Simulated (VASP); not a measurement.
Set up this calculation in VASP 6.6.1, as the native input.

- Task: relaxation of cell and atoms
- Functional: PBE
- Potentials or basis: VASP PAW PBE potentials, release 64 (Rb_sv, Ag)
- Cutoff: 500 eV
- k mesh: 3 × 3 × 3
- Occupations: gaussian, width 0.2 eV
- Spin: no spin polarisation
- Dipole correction: no
- Further INCAR settings: ALGO = Normal; EDIFF = 1e-07; IBRION = 2; EDIFFG = -0.08; NSW = 36; ISIF = 3

The structure of RbAg4 lies in POSCAR:

```
RbAg4
1.0
    5.0638481700      0.0000000000      0.0000000000
    0.0000000000      5.0638481700      0.0000000000
    0.0000000000      0.0000000000      5.0638481700
Rb Ag
1 4
Direct
    0.5000000000      0.5000000000      0.5000000000
    0.5000000000      0.0000000000      0.0000000000
    0.0000000000      0.5000000000      0.0000000000
    0.0000000000      0.0000000000      0.5000000000
    0.0000000000      0.0000000000      0.0000000000
```

The cell was generated, and may not be a known phase.

These files were run (other wordings do the same):

INCAR

```
  ALGO = Normal
  EDIFF = 1E-7
  EDIFFG = -0.08
  ENCUT = 500
  GGA = PE
  GGA_COMPAT = False
  IBRION = 2
  ISIF = 3
  ISMEAR = 0
  LASPH = True
  LCHARG = False
  LREAL = False
  LWAVE = False
  NELM = 120
  NELMIN = 4
  NSW = 36
  PREC = Accurate
  SIGMA = 0.2
```

KPOINTS

```
k-points
0
Gamma
  3 3 3
```

Potentials or basis: VASP PAW PBE potentials, release 64 (Rb_sv, Ag).

Command:

```bash
$ cat potpaw_PBE.64/Rb_sv/POTCAR potpaw_PBE.64/Ag/POTCAR > POTCAR
$ mpirun -np 1 vasp_std > vasp.out
```

Results of the run:

```yaml
Relaxed_volume: 30.28 Å³/atom
Relaxed_cell: a = 5.330 Å, b = 5.330 Å, c = 5.330 Å, α = 90.00°, β = 90.00°, γ = 90.00°
Space_group_after_relaxing_to_0.1_Å: Pm-3m (No. 221)
Energy_gained_by_relaxing: 77.0 meV/atom
Ionic_steps: 2
Pressure_after_relaxing: 0.0 GPa
Band_gap_on_the_k_mesh: zero (an odd number of electrons rules out a gap without spin polarisation)
```

Caveat: the k points lie up to 0.39 Å⁻¹ apart in the final cell, too coarse for converged energies and pressures of a metal; the volume moved by over 15 % at a fixed basis, so the end points are rough.

Wall time 52 s on 1 thread of Intel(R) Xeon(R) Processor (Emerald Rapids), with other jobs on the host, peak memory 0.24 GiB.
